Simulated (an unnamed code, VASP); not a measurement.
SnO2: VASP beside the unnamed code

The input INCAR:

```
ALGO = Normal
EDIFF = 1E-7
EDIFFG = -0.01
ENCUT = 600
GGA = PE
IBRION = 2
ISIF = 3
ISMEAR = 0
LASPH = True
LCHARG = False
LREAL = False
LWAVE = False
NELM = 60
NSW = 80
PREC = Accurate
SIGMA = 0.02
```

Contents of KPOINTS:

```
k-points
0
Gamma
  6 6 6
```

File POSCAR:

```
SnO2
1.0
    0.0000000000      4.5197834160      4.5197834160
    4.5197834160      0.0000000000      4.5197834160
    4.5197834160      4.5197834160      0.0000000000
Sn O
4 8
Direct
    0.6250000000      0.1250000000      0.1250000000
    0.1250000000      0.6250000000      0.1250000000
    0.1250000000      0.1250000000      0.6250000000
    0.1250000000      0.1250000000      0.1250000000
    0.3270531284      0.8909822905      0.8909822905
    0.8909822905      0.3270531284      0.8909822905
    0.8909822905      0.8909822905      0.3270531284
    0.8909822905      0.8909822905      0.8909822905
    0.9229468716      0.3590177095      0.3590177095
    0.3590177095      0.9229468716      0.3590177095
    0.3590177095      0.3590177095      0.9229468716
    0.3590177095      0.3590177095      0.3590177095
```

Input for the unnamed code:

```yaml
crystal:
  lattice:
    - [0.0, 4.519783416, 4.519783416]
    - [4.519783416, 0.0, 4.519783416]
    - [4.519783416, 4.519783416, 0.0]
  atoms:
    - { symbol: Sn, position: [0.625, 0.125, 0.125] }
    - { symbol: Sn, position: [0.125, 0.625, 0.125] }
    - { symbol: Sn, position: [0.125, 0.125, 0.625] }
    - { symbol: Sn, position: [0.125, 0.125, 0.125] }
    - { symbol: O, position: [0.3270531284, 0.8909822905, 0.8909822905] }
    - { symbol: O, position: [0.8909822905, 0.3270531284, 0.8909822905] }
    - { symbol: O, position: [0.8909822905, 0.8909822905, 0.3270531284] }
    - { symbol: O, position: [0.8909822905, 0.8909822905, 0.8909822905] }
    - { symbol: O, position: [0.9229468716, 0.3590177095, 0.3590177095] }
    - { symbol: O, position: [0.3590177095, 0.9229468716, 0.3590177095] }
    - { symbol: O, position: [0.3590177095, 0.3590177095, 0.9229468716] }
    - { symbol: O, position: [0.3590177095, 0.3590177095, 0.3590177095] }
basis:
  ecutwfc: 420
kpoints:
  mp_grid: { grid: [6, 6, 6] }
hamiltonian:
  xc: pbe
scf:
  occupations: { method: gaussian, width: 0.02 }
output:
  forces: true
  stress: true
  eigenvalues: true
relax:
  adjacent_minimum: "off"
  f_tol: 0.01
  max_steps: 60
  cell: { stress_tol: 0.1 }
```

Alike in both runs: task relaxation of cell and atoms; functional PBE; k mesh 6 × 6 × 6; occupations gaussian, width 0.02 eV; no spin polarisation.

|  | VASP | unnamed code |
| --- | --- | --- |
| version | VASP 6.6.1 | unnamed code |
| potentials or method | VASP PAW PBE potentials, release 64 (Sn_d, O), cutoff 600 eV | scalar-relativistic, plane waves, PAW |
| valence electrons in the cell | 104 | 104 |

```csv
,VASP,unnamed code,unnamed code less VASP
"gap on the k mesh at the Fermi level, each at its own relaxed structure (eV)",1.82,1.85,+0.037
relaxed volume (Å³/atom),15.44,15.41,-0.029
relaxed length of the cell vector where the two differ most in proportion (Å),6.399,6.395,-0.0040
```

Run times:

- unnamed code: 21 s of wall time on 2 threads of an Arm Neoverse V2, started by `dft run input.yaml --threads 2 --pin off --max-ram 5120MiB --backend cpu --events-out ev --progress --plain --runs-dir out`.

Each run was timed once on a shared host, so it is rough. The unnamed code's time covers its whole relaxation, of 4 steps. The unnamed code was a development build. These times show the scale of the cost.
